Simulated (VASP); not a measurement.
# Ga2SnTe2 (P4/mmm) in VASP: a series of runs

Runs on Ga2SnTe2. Level: PBE. Tasks: single point.

Everything below comes from runs of VASP 6.6.1. Logs are shortened: lines on timing, memory, paths and dates and some standing lists are left out, and cuts for length are marked.

### 1 The cell of the first run

Symmetry: P4/mmm, No. 123, tetragonal system. Conventional cell: a = 4.130 Å, b = 4.130 Å, c = 8.014 Å, α = 90.00°, β = 90.00°, γ = 90.00°. Ga (site symmetry mmm) has 4 Ga at 2.92 Å and 4 Te at 3.08 Å within 3.8 Å. Sn (site symmetry 4/mmm) has 8 Te at 3.39 Å and 4 Sn at 4.13 Å and 8 Ga at 4.51 Å within 4.6 Å. Te (site symmetry 4mm) has 4 Ga at 3.08 Å and 4 Sn at 3.39 Å and 5 Te at 3.44 to 4.13 Å within 4.2 Å.

The cell was generated, and may not be a known phase.

### 2 Single point, PBE

INCAR reads:

```
SYSTEM = Ga2SnTe2
  ALGO = Fast
  EDIFF = 1E-6
  ENCUT = 520
  GGA = PE
  ISIF = 2
  ISMEAR = 0
  LASPH = .TRUE.
  LCHARG = .TRUE.
  LELF = .TRUE.
  LREAL = .FALSE.
  LVHAR = .TRUE.
  LWAVE = .FALSE.
  NBANDS = 34
  NELM = 80
  PREC = Accurate
  SIGMA = 0.1
```

KPOINTS reads:

```
k-points
0
G
  4 4 4
  0 0 0
```

POSCAR reads:

```
Ga2SnTe2
1.0
    4.1303291316      0.0000000000      0.0000000000
    0.0000000000      4.1303291316      0.0000000000
    0.0000000000      0.0000000000      8.0142803852
Ga Sn Te
2 1 2
Direct
    0.0000000000      0.5000000000      0.5000000000
    0.5000000000      0.0000000000      0.5000000000
    0.0000000000      0.0000000000      0.0000000000
    0.5000000000      0.5000000000      0.2147816700
    0.5000000000      0.5000000000      0.7852183300
```

Potentials or basis: VASP PAW PBE potentials, release 64 (Ga_d, Sn_d, Te).

On the command line:

```
$ cat potpaw_PBE.64/Ga_d/POTCAR potpaw_PBE.64/Sn_d/POTCAR potpaw_PBE.64/Te/POTCAR > POTCAR
$ mpirun -np 1 vasp_std > vasp.out
```

OUTCAR:

```text
SYSTEM = Ga2SnTe2
   EDIFF = 1E-6
   ENCUT = 520
   GGA = PE
   ISIF = 2
   ISMEAR = 0
   LASPH = .TRUE.
   LREAL = .FALSE.
   NELM = 80
   PREC = Accurate

 ion  position               nearest neighbor table
   1  0.000  0.500  0.500-   2 2.92   2 2.92   2 2.92   2 2.92   5 3.08   4 3.08   5 3.08   4 3.08

   2  0.500  0.000  0.500-   1 2.92   1 2.92   1 2.92   1 2.92   4 3.08   5 3.08   5 3.08   4 3.08

   3  0.000  0.000  0.000-   4 3.39   5 3.39   4 3.39   5 3.39   4 3.39   5 3.39   4 3.39   5 3.39

   4  0.500  0.500  0.215-   1 3.08   2 3.08   2 3.08   1 3.08   3 3.39   3 3.39   3 3.39   3 3.39
                             5 3.44
   5  0.500  0.500  0.785-   1 3.08   2 3.08   2 3.08   1 3.08   3 3.39   3 3.39   3 3.39   3 3.39
                             4 3.44

  LATTYP: Found a simple tetragonal cell.
 ALAT       =     4.1303291316
 C/A-ratio  =     1.9403490932

  Lattice vectors:

 A1 = (   4.1303291316,   0.0000000000,   0.0000000000)
 A2 = (   0.0000000000,   4.1303291316,   0.0000000000)
 A3 = (   0.0000000000,   0.0000000000,   8.0142803852)

Analysis of symmetry for initial positions (statically):
=====================================================================
 Subroutine PRICEL returns:
 Original cell was already a primitive cell.

 Routine SETGRP: Setting up the symmetry group for a
 simple tetragonal supercell.

 Subroutine GETGRP returns: Found 16 space group operations
 (whereof 16 operations were pure point group operations)
 out of a pool of 16 trial point group operations.

The static configuration has the point symmetry D_4h.

Analysis of symmetry for dynamics (positions and initial velocities):
=====================================================================
 Subroutine PRICEL returns:
 Original cell was already a primitive cell.

 Routine SETGRP: Setting up the symmetry group for a
 simple tetragonal supercell.

 Subroutine GETGRP returns: Found 16 space group operations
 (whereof 16 operations were pure point group operations)
 out of a pool of 16 trial point group operations.

The dynamic configuration has the point symmetry D_4h.

 Subroutine INISYM returns: Found 16 space group operations
 (whereof 16 operations are pure point group operations),
 and found     1 'primitive' translations

----------------------------------------------------------------------------------------

                                     Primitive cell

  volume of cell :     136.7206

  direct lattice vectors                    reciprocal lattice vectors
     4.130329132  0.000000000  0.000000000     0.242111456  0.000000000  0.000000000
     0.000000000  4.130329132  0.000000000     0.000000000  0.242111456  0.000000000
     0.000000000  0.000000000  8.014280385     0.000000000  0.000000000  0.124777267

  length of vectors
     4.130329132  4.130329132  8.014280385     0.242111456  0.242111456  0.124777267

  position of ions in fractional coordinates (direct lattice)
     0.000000000  0.500000000  0.500000000
     0.500000000  0.000000000  0.500000000
     0.000000000  0.000000000  0.000000000
     0.500000000  0.500000000  0.214781670
     0.500000000  0.500000000  0.785218330

  ion indices of the primitive-cell ions
   primitive index   ion index
                 1           1
                 2           2
                 3           3
                 4           4
                 5           5

----------------------------------------------------------------------------------------

 KPOINTS: k-points

Automatic generation of k-mesh.
 Grid dimensions read from file:
 generate k-points for:    4    4    4

 Generating k-lattice:

  Cartesian coordinates                     Fractional coordinates (reciprocal lattice)
     0.060527864  0.000000000  0.000000000     0.250000000  0.000000000  0.000000000
     0.000000000  0.060527864  0.000000000     0.000000000  0.250000000  0.000000000
     0.000000000  0.000000000  0.031194317     0.000000000  0.000000000  0.250000000

  Length of vectors
     0.060527864  0.060527864  0.031194317

  Shift w.r.t. Gamma in fractional coordinates (k-lattice)
     0.000000000  0.000000000  0.000000000

 Subroutine IBZKPT returns following result:
 ===========================================

 Found     18 irreducible k-points:

 Following reciprocal coordinates:
            Coordinates               Weight
  0.000000  0.000000  0.000000      1.000000
  0.250000  0.000000  0.000000      4.000000
  0.500000  0.000000  0.000000      2.000000
  0.250000  0.250000  0.000000      4.000000
  0.500000  0.250000  0.000000      4.000000
  0.500000  0.500000  0.000000      1.000000
[... 10 lines left out ...]
  0.500000  0.250000  0.500000      4.000000
  0.500000  0.500000  0.500000      1.000000
   k-points           NKPTS =     18   k-points in BZ     NKDIM =     18   number of bands    NBANDS=     34
   number of dos      NEDOS =    301   number of ions     NIONS =      5
   total plane-waves  NPLWV =  61440
   dimension x,y,z NGX =    32 NGY =   32 NGZ =   60
   dimension x,y,z NGXF=    64 NGYF=   64 NGZF=  120
   ions per type =               2   1   2
   NGX,Y,Z   is equivalent  to a cutoff of  12.88, 12.88, 12.45 a.u.
   NGXF,Y,Z  is equivalent  to a cutoff of  25.76, 25.76, 24.89 a.u.
 SYSTEM =  Ga2SnTe2
   PREC   = accura    normal or accurate (medium, high low for compatibility)
   ISTART =      0    job   : 0-new  1-cont  2-samecut
   ICHARG =      2    charge: 1-file 2-atom 10-const
   ISPIN  =      1    spin polarized calculation?
   LNONCOLLINEAR =      F non collinear calculations
   LSORBIT =      F    spin-orbit coupling
   LASPH  =      T    aspherical Exc in radial PAW
   ENCUT  =  520.0 eV  38.22 Ry    6.18 a.u.   7.68  7.68 14.90*2*pi/ulx,y,z
   NELM   =     80;   NELMIN=  2; NELMDL= -5     # of ELM steps
   EDIFF  = 0.1E-05   stopping-criterion for ELM
   LREAL  =      F    real-space projection
   EDIFFG = 0.1E-04   stopping-criterion for IOM
   NSW    =      0    number of steps for IOM
   IBRION =     -1    ionic relax: 0-MD 1-quasi-New 2-CG
   NFREE  =      0    steps in history (QN), initial steepest desc. (CG)
   ISIF   =      2    stress and relaxation
   ISYM   =      2    0-nonsym 1-usesym 2-fastsym
   POTIM  = 0.5000    time-step for ionic-motion
   TEBEG  =    0.0;   TEEND  =   0.0 temperature during run
   PSTRESS=    0.0 pullay stress
   NELECT =      52.0000    total number of electrons
   NUPDOWN=      -1.0000    fix difference up-down
   EMIN   =  10.00;   EMAX   =-10.00  energy-range for DOS
   EFERMI =   0.00;   METHOD = LEGACY
   ISMEAR =     0;   SIGMA  =   0.10  broadening in eV -4-tet -1-fermi 0-gaus
   EFERMI_NEDOS =   21; number of points for ismear=-14 and -15
   IALGO  =     68    algorithm
   IMIX   =      4    mixing-type and parameters
     AMIX     =   0.40;   BMIX     =  1.00
     AMIX_MAG =   1.60;   BMIX_MAG =  1.00
  volume/ion in A,a.u.               =      27.34       184.53
  Fermi-wavevector in a.u.,A,eV,Ry     =   1.186127  2.241456 19.142011  1.406898
  Thomas-Fermi vector in A             =   2.322307
   LORBIT       =      0    0 simple, 1 ext, 2 COOP (PROOUT), +10 PAW based schemes
   GGA     = PE    functional components
   LHFCALC =     F    Hartree Fock is set to
   AEXX    =    0.0000 exact exchange contribution
   IVDW    =     0    specifies the selected vdW correction
   LEPSILON=     F    determine dielectric tensor
   LRPA    =     F    only Hartree local field effects (RPA)
 non-spin polarized calculation
 RMM-DIIS sequential band-by-band and
 Gauss-broadening in eV      SIGMA  =   0.10
  energy-cutoff  :      520.00
  volume of cell :      136.72
 maximum number of plane-waves:      3709
 NGX is ok and might be reduce to    32

 number of electron      52.0000007 magnetization

 Free energy of the ion-electron system (eV)
  ---------------------------------------------------
  ext. energy  EPLUGINS =         0.00000000
  ---------------------------------------------------
  free energy    TOTEN  =       -16.09885264 eV

  energy without entropy =      -16.08694508  energy(sigma->0) =      -16.09289886

 E-fermi :   5.7705     XC(G=0):  -9.7913

 val. band max:        5.7571480711   @ k =   0.5000   0.2500   0.0000
 cond. band min:       5.7788830471   @ k =   0.5000   0.5000   0.0000
 fundamental gap:      0.0217349761
 Fermi energy:         5.7705332576

 k-point     1 :       0.0000    0.0000    0.0000
  band No.  band energies     occupation
      1     -15.9437      2.00000
      2     -15.9254      2.00000
      3     -15.9240      2.00000
      4     -15.9171      2.00000
      5     -15.9171      2.00000
      6      -8.9231      2.00000
[... 26 lines left out ...]
     33      10.1724      0.00000
     34      10.3340      0.00000

 k-point     2 :       0.2500    0.0000    0.0000
  band No.  band energies     occupation
      1     -15.9379      2.00000
      2     -15.9284      2.00000
      3     -15.9207      2.00000
      4     -15.9203      2.00000
      5     -15.9167      2.00000
      6      -8.8724      2.00000
[... 26 lines left out ...]
     33      10.5647      0.00000
     34      11.3043      0.00000

 k-point     3 :       0.5000    0.0000    0.0000
  band No.  band energies     occupation
      1     -15.9341      2.00000
      2     -15.9314      2.00000
      3     -15.9243      2.00000
      4     -15.9162      2.00000
      5     -15.9146      2.00000
      6      -8.7872      2.00000
[... 26 lines left out ...]
     33       9.6253      0.00000
     34       9.8564      0.00000

 k-point     4 :       0.2500    0.2500    0.0000
  band No.  band energies     occupation
      1     -15.9322      2.00000
      2     -15.9301      2.00000
      3     -15.9203      2.00000
      4     -15.9197      2.00000
      5     -15.9186      2.00000
      6      -8.8717      2.00000
[... 26 lines left out ...]
     33      10.3877      0.00000
     34      10.9264      0.00000

 k-point     5 :       0.5000    0.2500    0.0000
  band No.  band energies     occupation
      1     -15.9361      2.00000
      2     -15.9250      2.00000
      3     -15.9233      2.00000
      4     -15.9193      2.00000
      5     -15.9143      2.00000
      6      -8.8409      2.00000
[... 399 lines left out ...]
 k-point    16 :       0.2500    0.2500    0.5000
  band No.  band energies     occupation
      1     -15.9323      2.00000
      2     -15.9301      2.00000
      3     -15.9203      2.00000
      4     -15.9197      2.00000
      5     -15.9186      2.00000
      6      -8.8717      2.00000
[... 26 lines left out ...]
     33      10.6338      0.00000
     34      11.1879      0.00000

 k-point    17 :       0.5000    0.2500    0.5000
  band No.  band energies     occupation
      1     -15.9360      2.00000
      2     -15.9250      2.00000
      3     -15.9233      2.00000
      4     -15.9193      2.00000
      5     -15.9143      2.00000
      6      -8.8423      2.00000
[... 26 lines left out ...]
     33      11.3370      0.00000
     34      11.6887      0.00000

 k-point    18 :       0.5000    0.5000    0.5000
  band No.  band energies     occupation
      1     -15.9407      2.00000
      2     -15.9224      2.00000
      3     -15.9224      2.00000
      4     -15.9163      2.00000
      5     -15.9136      2.00000
      6      -8.8721      2.00000
[... 26 lines left out ...]
     33      12.3450      0.00000
     34      12.3455      0.00000

------------------------ aborting loop because EDIFF is reached ----------------------------------------

  FORCE on cell =-STRESS in cart. coord.  units (eV):
  Direction    XX          YY          ZZ          XY          YZ          ZX
  --------------------------------------------------------------------------------------
  -------------------------------------------------------------------------------------
  Total       -0.0161187     -0.0161187     -0.0701231      0.0000000      0.0000000      0.0000000
  in kB       -0.1888890     -0.1888890     -0.8217466      0.0000000      0.0000000      0.0000000
  external PRESSURE =      -0.3998415 kB  Pullay stress =       0.0000000 kB

 VOLUME and BASIS-vectors are now :
 -----------------------------------------------------------------------------
  energy-cutoff  :      520.00
  volume of cell :      136.72
      direct lattice vectors                 reciprocal lattice vectors
     4.130329132  0.000000000  0.000000000     0.242111456  0.000000000  0.000000000
     0.000000000  4.130329132  0.000000000     0.000000000  0.242111456  0.000000000
     0.000000000  0.000000000  8.014280385     0.000000000  0.000000000  0.124777267

 POSITION                                       TOTAL-FORCE (eV/Angst)
 -----------------------------------------------------------------------------------
      0.00000      2.06516      4.00714         0.000000      0.000000      0.000000
      2.06516      0.00000      4.00714         0.000000      0.000000      0.000000
      0.00000      0.00000      0.00000         0.000000      0.000000      0.000000
      2.06516      2.06516      1.72132         0.000000     -0.000000     -0.001365
      2.06516      2.06516      6.29296        -0.000000     -0.000000      0.001365
 -----------------------------------------------------------------------------------
    total drift:                                0.000000      0.000000     -0.000000

  FREE ENERGIE OF THE ION-ELECTRON SYSTEM (eV)
  ---------------------------------------------------
  free  energy   TOTEN  =       -16.0988526381 eV

  energy  without entropy=      -16.0869450834  energy(sigma->0) =      -16.09289886
```

Wall time 37 s (1 thread of Intel Xeon 6975P-C (Granite Rapids), shared host); peak memory 0.28 GiB.

What came out:

```
Free energy            : -16.0989 eV
Pressure               : 0.0 GPa
Band gap on the k mesh : zero (bands 26 and 27 overlap by 2.19 eV)
```

Caveat: the k points lie up to 0.38 Å⁻¹ apart, too coarse for converged energies and pressures of a metal; spin-orbit coupling is left out, which moves the levels of the heavy elements.

### 3 Single point, PBE

This run uses another cell than the first one, of 29.44 Å³/atom.

INCAR reads:

```
SYSTEM = Ga2SnTe2
ALGO     = Normal         ! electronic algorithm
EDIFF    = 1E-7           ! SCF threshold, eV
ENCUT    = 520            ! plane-wave cutoff, eV
GGA      = PE             ! functional
ISIF     = 2              ! what is computed and relaxed
ISMEAR   = 0              ! smearing method
LASPH    = .True.         ! aspherical terms in the spheres
LCHARG   = .False.        ! write CHGCAR
LREAL    = .False.        ! projectors in reciprocal space
LWAVE    = .False.        ! write WAVECAR
NBANDS   = 34             ! bands
NELM     = 100            ! most SCF steps
PREC     = Accurate       ! precision mode
SIGMA    = 0.1            ! smearing width, eV
```

KPOINTS reads:

```
k-points
0
Gamma
  4 4 4
  0 0 0
```

POSCAR reads:

```
Ga2SnTe2
1.0
    4.7695199200      0.0000000000      0.0000000000
    0.0000000000      4.7695199200      0.0000000000
    0.0000000000      0.0000000000      6.4697133400
Ga Sn Te
2 1 2
Direct
    0.0000000000      0.5000000000      0.5000000000
    0.5000000000      0.0000000000      0.5000000000
    0.0000000000      0.0000000000      0.0000000000
    0.5000000000      0.5000000000      0.2399999900
    0.5000000000      0.5000000000      0.7600000100
```

Potentials or basis: VASP PAW PBE potentials, release 64 (Ga_d, Sn_d, Te).

On the command line:

```
$ cat potpaw_PBE.64/Ga_d/POTCAR potpaw_PBE.64/Sn_d/POTCAR potpaw_PBE.64/Te/POTCAR > POTCAR
$ mpirun -np 1 vasp_std > vasp.out
```

Run time: 32 s. Hardware: 1 thread of Intel Xeon 6975P-C (Granite Rapids), shared host; peak memory 0.28 GiB.

It converged, with:

```
Free energy            : -14.5266 eV
Pressure               : 1.3 GPa
Largest force          : 1.447 eV/Å
Band gap on the k mesh : zero (bands 26 and 27 overlap by 1.42 eV)
```

Forces on the atoms (eV/Å):
```
Ga   0.000  0.000  0.000
Ga   0.000  0.000  0.000
Sn   0.000  0.000  0.000
Te   0.000  0.000 -1.447
Te   0.000  0.000  1.447
```

Stress tensor (GPa, compression positive):
```
-1.27  0.00  0.00
 0.00 -1.27  0.00
 0.00  0.00  6.52
```

Levels at points of the mesh, in eV from the Fermi level:
| k point | band 24 | band 25 | band 26 | band 27 | band 28 | band 29 |
| --- | --- | --- | --- | --- | --- | --- |
| (0.00, 0.00, 0.00) | -1.44 | -1.44 | -0.67 | 0.59 | 0.59 | 1.06 |
| (0.50, 0.00, 0.00) | -1.27 | -0.25 | -0.05 | 0.67 | 1.18 | 1.50 |
| (0.50, 0.50, 0.00) | -1.98 | -1.98 | -1.39 | -0.41 | 1.87 | 2.83 |
| (0.00, 0.00, 0.50) | -2.84 | -2.84 | -1.80 | 1.10 | 2.04 | 2.04 |
| (0.50, 0.00, 0.50) | -2.24 | -1.52 | -0.53 | -0.18 | 0.42 | 0.92 |
| (0.50, 0.50, 0.50) | -2.57 | -2.45 | 1.01 | 1.01 | 1.30 | 1.30 |

Caveat: the stress differs along the axes, from -1 to 7 GPa; spin-orbit coupling is left out, which moves the levels of the heavy elements; forces of over 1 eV/Å act on the atoms, so gaps and moduli don't describe the material at rest.

The gap in the log of VASP goes by the Fermi energy; the results here count the filled bands.